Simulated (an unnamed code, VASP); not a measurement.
# Zn in VASP and in the unnamed code

```xyz
1
Lattice="-1.5223 1.5220 2.1453 1.5223 -1.5220 2.1453 1.5223 1.5220 -2.1453" Properties=species:S:1:pos:R:3 pbc="T T T"
Zn    0.0000    0.0000    2.1453
```

Alike in both runs: task relaxation of cell and atoms; functional PBE; k mesh 10 × 10 × 10; occupations gaussian, width 0.1 eV; no spin polarisation.

|  | VASP | unnamed code |
| --- | --- | --- |
| version | VASP 6.6.1 | unnamed code |
| potentials or method | VASP PAW PBE potentials, release 64 (Zn), cutoff 600 eV | scalar-relativistic, plane waves, PAW |
| valence electrons in the cell | 12 | 12 |

The unnamed code gave:

- gap on the k mesh at the Fermi level, each at its own relaxed structure (eV): none
- relaxed volume (Å³/atom): 15.26
- relaxed cell length with the largest relative difference (Å): 2.771

Question: Which values does VASP return?

Answer: gap on the k mesh at the Fermi level, each at its own relaxed structure (eV): none; relaxed volume (Å³/atom): 15.30; relaxed cell length with the largest relative difference (Å): 2.777.

A gap of «none» marks a metal or a gap that the smearing closes.

Noted on VASP's run: the volume moved by over 15 %.

Time and hardware:

|  | VASP | unnamed code |
| --- | --- | --- |
| wall time | not given | 49 s |
| run on | 1 core | 1 thread |
| processor | AMD EPYC 7R43 (Zen 3) | not recorded |
| launch command | `mpirun -np 1 vasp_std > vasp.out` | `dft run input.yaml --threads 1 --pin off --max-ram 1331MiB --backend cpu --events-out ev --progress --plain --runs-dir out` |

Each time is that of a single run on a shared host, so it is rough. The unnamed code's time covers its whole relaxation, of 16 steps. The unnamed code was a development build.
